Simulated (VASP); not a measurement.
Here is a VASP 6.6.1 calculation.

The input INCAR:

```
SYSTEM = Cd12C
PREC = Accurate
ENCUT = 520
EDIFF = 1E-6
ISMEAR = -1
SIGMA = 0.1
LREAL = .FALSE.
LASPH = .TRUE.
NELM = 80
ALGO = Normal
ISIF = 2
LWAVE = .FALSE.
LCHARG = .FALSE.
GGA = PS
NBANDS = 86
```

Contents of KPOINTS:

```
regular mesh
0
G
  3 2 3
  0 0 0
```

POSCAR

```
Cd12C
1.0
    5.9600000000      0.0000000000      0.0000000000
   -4.4700000000      7.7422670000      0.0000000000
    0.0000000000      0.0000000000      5.6202800000
Cd C
12 1
Direct
    0.0191053241      0.0030352867      0.0657796409
    0.1907879920      0.2756815284      0.4921640915
   -0.0359452933      0.3083592958     -0.0173656828
    0.1345137492      0.5331771689      0.4213135289
    0.0035497530      0.6717799838     -0.0085049143
    0.1554056111      0.8413685552      0.5092628837
    0.5030969085     -0.0093383501     -0.0200701744
    0.7028134902      0.2358094858      0.5045656088
    0.5329665733      0.3616511805     -0.0579330567
    0.6863581359      0.5495289687      0.5180168960
    0.4974440112      0.6782251245      0.0397489093
    0.6157558215      0.8875178291      0.5473214858
    0.3425815597      0.1237105359      0.2983303323
```

Potentials or basis: VASP PAW PBE potentials, release 64 (Cd, C).

The run is started by

```console
$ cat potpaw_PBE.64/Cd/POTCAR potpaw_PBE.64/C/POTCAR > POTCAR
$ mpirun -np 1 vasp_std > vasp.out
```

Problem. Predict the largest force.

Solution. 2.109 eV/Å.

Problem. Estimate the pressure.

Solution. 6.4 GPa.

Forces on the atoms (eV/Å):
```
Cd  -1.064 -0.500 -0.664
Cd   1.019 -1.742  0.377
Cd   0.608  0.495 -0.169
Cd   0.115  1.666 -0.283
Cd  -0.084  0.054 -0.058
Cd  -1.530  1.300 -0.055
Cd  -0.314  0.354  0.402
Cd  -0.472 -1.006  0.213
Cd  -0.642 -0.697  0.660
Cd  -0.972  0.752 -0.319
Cd   0.583 -0.227 -0.071
Cd   2.085 -0.240 -0.200
C    0.669 -0.210  0.166
```

Caveat: the k points lie up to 0.41 Å⁻¹ apart, too coarse for converged energies and pressures of a metal; the PAW data sets were made with another functional, which shifts forces and pressure a little.

Timing: the PBEsol single point behind this (13 atoms in its input) took 5.1 min of wall time on one MPI rank of Intel Xeon 8481C. The host was shared, so the time is rough.
